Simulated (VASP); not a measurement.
# Co (Fd-3m) in VASP: notebook

The runs below take Co through single point, relaxation of cell and atoms, with LDA.

Program: VASP 6.6.1. These are calculated values, not measurements. Logs are shortened: lines on timing, memory, paths and dates and some standing lists are left out, and cuts for length are marked.

### Step 1. The cell of the first run

The structure is cubic, space group Fd-3m (No. 227). The conventional cell has a = 4.794 Å, b = 4.794 Å, c = 4.794 Å, α = 90.00°, β = 90.00°, γ = 90.00°. Co (site symmetry -43m) has 4 Co at 2.08 Å within 2.7 Å.

### Step 2. Single point, LDA

INCAR

```
PREC     = Accurate       # precision mode
ENCUT    = 520            # plane-wave cutoff, eV
EDIFF    = 1E-6           # SCF threshold, eV
ISMEAR   = -1             # smearing method
SIGMA    = 0.1            # smearing width, eV
LREAL    = False          # projectors in reciprocal space
LASPH    = True           # aspherical terms in the spheres
NELM     = 60             # most SCF steps
ALGO     = Normal         # electronic algorithm
ISIF     = 2              # what is computed and relaxed
LWAVE    = False          # write WAVECAR
LCHARG   = False          # write CHGCAR
NBANDS   = 16             # bands
```

KPOINTS

```
regular mesh
0
Gamma
  13 13 13
```

POSCAR

```
Co
1.0
    0.0000000000      2.3969338415      2.3969338415
    2.3969338415      0.0000000000      2.3969338415
    2.3969338415      2.3969338415      0.0000000000
Co
2
Direct
    0.1250000000      0.1250000000      0.1250000000
    0.8750000000      0.8750000000      0.8750000000
```

Potentials or basis: VASP PAW LDA potentials, release 64 (Co).

The run is started by

```sh
cat potpaw_LDA.64/Co/POTCAR > POTCAR
mpirun -np 1 vasp_std > vasp.out
```

OUTCAR:

```text
PREC = Accurate
   ENCUT = 520
   EDIFF = 1E-6
   ISMEAR = -1
   LREAL = False
   LASPH = True
   NELM = 60
   ISIF = 2

 ion  position               nearest neighbor table
   1  0.125  0.125  0.125-   2 2.08   2 2.08   2 2.08   2 2.08
   2  0.875  0.875  0.875-   1 2.08   1 2.08   1 2.08   1 2.08

  LATTYP: Found a face centered cubic cell.
 ALAT       =     4.7938676830

  Lattice vectors:

 A1 = (   0.0000000000,   2.3969338415,   2.3969338415)
 A2 = (   2.3969338415,   0.0000000000,   2.3969338415)
 A3 = (   2.3969338415,   2.3969338415,   0.0000000000)

Analysis of symmetry for initial positions (statically):
=====================================================================
 Subroutine PRICEL returns:
 Original cell was already a primitive cell.

 Routine SETGRP: Setting up the symmetry group for a
 face centered cubic supercell.

 Subroutine GETGRP returns: Found 48 space group operations
 (whereof 12 operations were pure point group operations)
 out of a pool of 48 trial point group operations.

The static configuration has the point symmetry D_3d.
 The point group associated with its full space group is O_h .

Analysis of symmetry for dynamics (positions and initial velocities):
=====================================================================
 Subroutine PRICEL returns:
 Original cell was already a primitive cell.

 Routine SETGRP: Setting up the symmetry group for a
 face centered cubic supercell.

 Subroutine GETGRP returns: Found 48 space group operations
 (whereof 12 operations were pure point group operations)
 out of a pool of 48 trial point group operations.

The dynamic configuration has the point symmetry D_3d.
 The point group associated with its full space group is O_h .

 Subroutine INISYM returns: Found 48 space group operations
 (whereof 12 operations are pure point group operations),
 and found     1 'primitive' translations

----------------------------------------------------------------------------------------

                                     Primitive cell

  volume of cell :      27.5422

  direct lattice vectors                    reciprocal lattice vectors
     0.000000000  2.396933842  2.396933842    -0.208599833  0.208599833  0.208599833
     2.396933842  0.000000000  2.396933842     0.208599833 -0.208599833  0.208599833
     2.396933842  2.396933842  0.000000000     0.208599833  0.208599833 -0.208599833

  length of vectors
     3.389776347  3.389776347  3.389776347     0.361305510  0.361305510  0.361305510

  position of ions in fractional coordinates (direct lattice)
     0.125000000  0.125000000  0.125000000
     0.875000000  0.875000000  0.875000000

  ion indices of the primitive-cell ions
   primitive index   ion index
                 1           1
                 2           2

----------------------------------------------------------------------------------------

 KPOINTS: regular mesh

Automatic generation of k-mesh.
 Grid dimensions read from file:
 generate k-points for:   13   13   13

 Generating k-lattice:

  Cartesian coordinates                     Fractional coordinates (reciprocal lattice)
    -0.016046141  0.016046141  0.016046141     0.076923077  0.000000000  0.000000000
     0.016046141 -0.016046141  0.016046141     0.000000000  0.076923077  0.000000000
     0.016046141  0.016046141 -0.016046141     0.000000000  0.000000000  0.076923077

  Length of vectors
     0.027792732  0.027792732  0.027792732

  Shift w.r.t. Gamma in fractional coordinates (k-lattice)
     0.000000000  0.000000000  0.000000000

 Subroutine IBZKPT returns following result:
 ===========================================

 Found     84 irreducible k-points:

 Following reciprocal coordinates:
            Coordinates               Weight
  0.000000  0.000000  0.000000      1.000000
  0.076923  0.000000  0.000000      8.000000
  0.153846  0.000000  0.000000      8.000000
  0.230769  0.000000  0.000000      8.000000
  0.307692  0.000000  0.000000      8.000000
  0.384615  0.000000  0.000000      8.000000
[... 16 lines left out ...]
  0.384615  0.153846  0.000000     24.000000
  0.461538  0.153846  0.000000     24.000000
 [... further k-points ...]
   k-points           NKPTS =     84   k-points in BZ     NKDIM =     84   number of bands    NBANDS=     16
   number of dos      NEDOS =    301   number of ions     NIONS =      2
   total plane-waves  NPLWV =  21952
   dimension x,y,z NGX =    28 NGY =   28 NGZ =   28
   dimension x,y,z NGXF=    56 NGYF=   56 NGZF=   56
   ions per type =               2
   NGX,Y,Z   is equivalent  to a cutoff of  13.73, 13.73, 13.73 a.u.
   NGXF,Y,Z  is equivalent  to a cutoff of  27.46, 27.46, 27.46 a.u.
 SYSTEM =  unknown system
   PREC   = accura    normal or accurate (medium, high low for compatibility)
   ISTART =      0    job   : 0-new  1-cont  2-samecut
   ICHARG =      2    charge: 1-file 2-atom 10-const
   ISPIN  =      1    spin polarized calculation?
   LNONCOLLINEAR =      F non collinear calculations
   LSORBIT =      F    spin-orbit coupling
   LASPH  =      T    aspherical Exc in radial PAW
   ENCUT  =  520.0 eV  38.22 Ry    6.18 a.u.   6.30  6.30  6.30*2*pi/ulx,y,z
   NELM   =     60;   NELMIN=  2; NELMDL= -5     # of ELM steps
   EDIFF  = 0.1E-05   stopping-criterion for ELM
   LREAL  =      F    real-space projection
   EDIFFG = 0.1E-04   stopping-criterion for IOM
   NSW    =      0    number of steps for IOM
   IBRION =     -1    ionic relax: 0-MD 1-quasi-New 2-CG
   NFREE  =      0    steps in history (QN), initial steepest desc. (CG)
   ISIF   =      2    stress and relaxation
   ISYM   =      2    0-nonsym 1-usesym 2-fastsym
   POTIM  = 0.5000    time-step for ionic-motion
   TEBEG  =    0.0;   TEEND  =   0.0 temperature during run
   PSTRESS=    0.0 pullay stress
   NELECT =      18.0000    total number of electrons
   NUPDOWN=      -1.0000    fix difference up-down
   EMIN   =  10.00;   EMAX   =-10.00  energy-range for DOS
   EFERMI =   0.00;   METHOD = LEGACY
   ISMEAR =    -1;   SIGMA  =   0.10  broadening in eV -4-tet -1-fermi 0-gaus
   EFERMI_NEDOS =   21; number of points for ismear=-14 and -15
   IALGO  =     38    algorithm
   IMIX   =      4    mixing-type and parameters
     AMIX     =   0.40;   BMIX     =  1.00
     AMIX_MAG =   1.60;   BMIX_MAG =  1.00
  volume/ion in A,a.u.               =      13.77        92.93
  Fermi-wavevector in a.u.,A,eV,Ry     =   1.420691  2.684717 27.461494  2.018363
  Thomas-Fermi vector in A             =   2.541580
   LORBIT       =      0    0 simple, 1 ext, 2 COOP (PROOUT), +10 PAW based schemes
   GGA     = CA    functional components
   LHFCALC =     F    Hartree Fock is set to
   AEXX    =    0.0000 exact exchange contribution
   IVDW    =     0    specifies the selected vdW correction
   LEPSILON=     F    determine dielectric tensor
   LRPA    =     F    only Hartree local field effects (RPA)
 non-spin polarized calculation
  energy-cutoff  :      520.00
  volume of cell :       27.54
 maximum number of plane-waves:       751
 NGX is ok and might be reduce to    28
   NGX = 13   NGY = 13   NGZ = 13

 number of electron      18.0000008 magnetization

 Free energy of the ion-electron system (eV)
  ---------------------------------------------------
  ext. energy  EPLUGINS =         0.00000000
  ---------------------------------------------------
  free energy    TOTEN  =       -13.63131155 eV

  energy without entropy =      -13.50307180  energy(sigma->0) =      -13.56719167

 E-fermi :   6.9356     XC(G=0): -12.0825

 val. band max:        6.9262465855   @ k =   0.4615   0.3077   0.0000
 cond. band min:       6.9488918519   @ k =   0.4615   0.3846   0.0769
 fundamental gap:      0.0226452663
 Fermi energy:         6.9356343971

 k-point     1 :       0.0000    0.0000    0.0000
  band No.  band energies     occupation
      1      -0.3345      2.00000
      2       3.5750      2.00000
      3       3.5750      2.00000
      4       3.7913      2.00000
      5       3.7913      2.00000
      6       3.7913      2.00000
[... 8 lines left out ...]
     15      21.2229      0.00000
     16      21.2229      0.00000

 k-point     2 :       0.0769    0.0000    0.0000
  band No.  band energies     occupation
      1      -0.2103      2.00000
      2       3.4967      2.00000
      3       3.4967      2.00000
      4       3.7978      2.00000
      5       3.9001      2.00000
      6       3.9001      2.00000
[... 8 lines left out ...]
     15      22.0044      0.00000
     16      22.2553      0.00000

 k-point     3 :       0.1538    0.0000    0.0000
  band No.  band energies     occupation
      1       0.1550      2.00000
      2       3.4095      2.00000
      3       3.4095      2.00000
      4       3.8234      2.00000
      5       4.0595      2.00000
      6       4.0595      2.00000
[... 8 lines left out ...]
     15      21.4953      0.00000
     16      23.3474      0.00000

 k-point     4 :       0.2308    0.0000    0.0000
  band No.  band energies     occupation
      1       0.7363      2.00000
      2       3.3795      2.00000
      3       3.3795      2.00000
      4       3.8805      2.00000
      5       4.1535      2.00000
      6       4.1535      2.00000
[... 8 lines left out ...]
     15      20.9148      0.00000
     16      22.8545      0.00000

 k-point     5 :       0.3077    0.0000    0.0000
  band No.  band energies     occupation
      1       1.4784      2.00000
      2       3.4153      2.00000
      3       3.4153      2.00000
      4       3.9578      2.00000
      5       4.1324      2.00000
      6       4.1324      2.00000
[... 8 lines left out ...]
     15      20.4403      0.00000
     16      22.1036      0.00000

 k-point     6 :       0.3846    0.0000    0.0000
  band No.  band energies     occupation
      1       2.2712      2.00000
      2       3.5129      2.00000
      3       3.5129      2.00000
      4       3.9293      2.00000
      5       4.0111      2.00000
      6       4.0111      2.00000
[... 8 lines left out ...]
     15      20.1165      0.00000
     16      21.5783      0.00000

 k-point     7 :       0.4615    0.0000    0.0000
  band No.  band energies     occupation
      1       2.9252      2.00000
      2       3.6583      2.00000
      3       3.6583      2.00000
      4       3.6799      2.00000
      5       3.8415      2.00000
      6       3.8415      2.00000
[... 8 lines left out ...]
     15      19.9543      0.00000
     16      21.3123      0.00000

 k-point     8 :       0.0769    0.0769    0.0000
  band No.  band energies     occupation
      1      -0.1687      2.00000
      2       3.3777      2.00000
      3       3.6303      2.00000
      4       3.8033      2.00000
      5       3.8033      2.00000
      6       4.0011      2.00000
[... 8 lines left out ...]
     15      20.6639      0.00000
     16      22.7829      0.00000

 k-point     9 :       0.1538    0.0769    0.0000
  band No.  band energies     occupation
      1       0.1168      2.00000
      2       3.2643      2.00000
      3       3.6004      2.00000
      4       3.8196      2.00000
      5       3.9161      2.00000
      6       4.1571      2.00000
[... 8 lines left out ...]
     15      21.2024      0.00000
     16      21.5678      0.00000
[... 172 lines left out ...]
 k-point    19 :      -0.0769    0.0769    0.0000
  band No.  band energies     occupation
      1      -0.0055      2.00000
      2       3.3546      2.00000
      3       3.5290      2.00000
      4       3.8116      2.00000
      5       3.9283      2.00000
      6       4.0716      2.00000
[... 8 lines left out ...]
     15      21.5397      0.00000
     16      22.0982      0.00000

 k-point    20 :       0.1538    0.1538    0.0000
  band No.  band energies     occupation
      1       0.3208      2.00000
      2       3.1264      2.00000
      3       3.7928      2.00000
      4       3.8302      2.00000
      5       3.8302      2.00000
      6       4.2932      2.00000
[... 8 lines left out ...]
     15      19.8191      0.00000
     16      20.2856      0.00000

 k-point    21 :       0.2308    0.1538    0.0000
  band No.  band energies     occupation
      1       0.7531      2.00000
      2       3.0359      2.00000
      3       3.7729      2.00000
      4       3.8471      2.00000
      5       3.9653      2.00000
      6       4.4368      2.00000
[... 8 lines left out ...]
     15      19.3605      0.00000
     16      20.2571      0.00000

 k-point    22 :       0.3077    0.1538    0.0000
  band No.  band energies     occupation
      1       1.3741      2.00000
      2       3.0073      2.00000
      3       3.7822      2.00000
      4       3.8707      2.00000
      5       4.0270      2.00000
      6       4.5083      2.00000
[... 8 lines left out ...]
     15      19.0020      0.00000
     16      21.5529      0.00000

 k-point    23 :       0.3846    0.1538    0.0000
  band No.  band energies     occupation
      1       2.0963      2.00000
      2       3.0343      2.00000
      3       3.8173      2.00000
      4       3.8817      2.00000
      5       4.0029      2.00000
      6       4.4566      2.00000
[... 8 lines left out ...]
     15      18.8241      0.00000
     16      23.0608      0.00000

 k-point    24 :       0.4615    0.1538    0.0000
  band No.  band energies     occupation
      1       2.7586      2.00000
      2       3.0863      2.00000
      3       3.7528      2.00000
      4       3.8246      2.00000
      5       4.0442      2.00000
      6       4.3890      2.00000
[... 8 lines left out ...]
     15      18.7920      0.00000
     16      23.7677      0.00000

 [... further k-points ...]
[... 5 lines left out ...]
  --------------------------------------------------------------------------------------
  -------------------------------------------------------------------------------------
  Total       -0.3032065     -0.3032065     -0.3032065      0.0000000      0.0000000      0.0000000
  in kB      -17.6380648    -17.6380648    -17.6380648      0.0000000      0.0000000      0.0000000
  external PRESSURE =     -17.6380648 kB  Pullay stress =       0.0000000 kB

 VOLUME and BASIS-vectors are now :
 -----------------------------------------------------------------------------
  energy-cutoff  :      520.00
  volume of cell :       27.54
      direct lattice vectors                 reciprocal lattice vectors
     0.000000000  2.396933842  2.396933842    -0.208599833  0.208599833  0.208599833
     2.396933842  0.000000000  2.396933842     0.208599833 -0.208599833  0.208599833
     2.396933842  2.396933842  0.000000000     0.208599833  0.208599833 -0.208599833

 POSITION                                       TOTAL-FORCE (eV/Angst)
 -----------------------------------------------------------------------------------
      0.59923      0.59923      0.59923         0.000000     -0.000000      0.000000
      4.19463      4.19463      4.19463        -0.000000      0.000000     -0.000000
 -----------------------------------------------------------------------------------
    total drift:                                0.000000      0.000000     -0.000000

  FREE ENERGIE OF THE ION-ELECTRON SYSTEM (eV)
  ---------------------------------------------------
  free  energy   TOTEN  =       -13.6313115532 eV

  energy  without entropy=      -13.5030717959  energy(sigma->0) =      -13.56719167
```

Run time: 37 s. Hardware: 1 thread of AMD EPYC 7R43 (Zen 3), shared host; peak memory 0.12 GiB.

Results:

```yaml
Free_energy: -13.6313 eV
Pressure: -1.8 GPa
Band_gap_on_the_k_mesh: zero (band 9 reaches 7.43 eV, above the bottom of band 10 at 6.51 eV)
```

Caveat: the run has no spin polarisation.

(Part 1 of 2 ends here.)
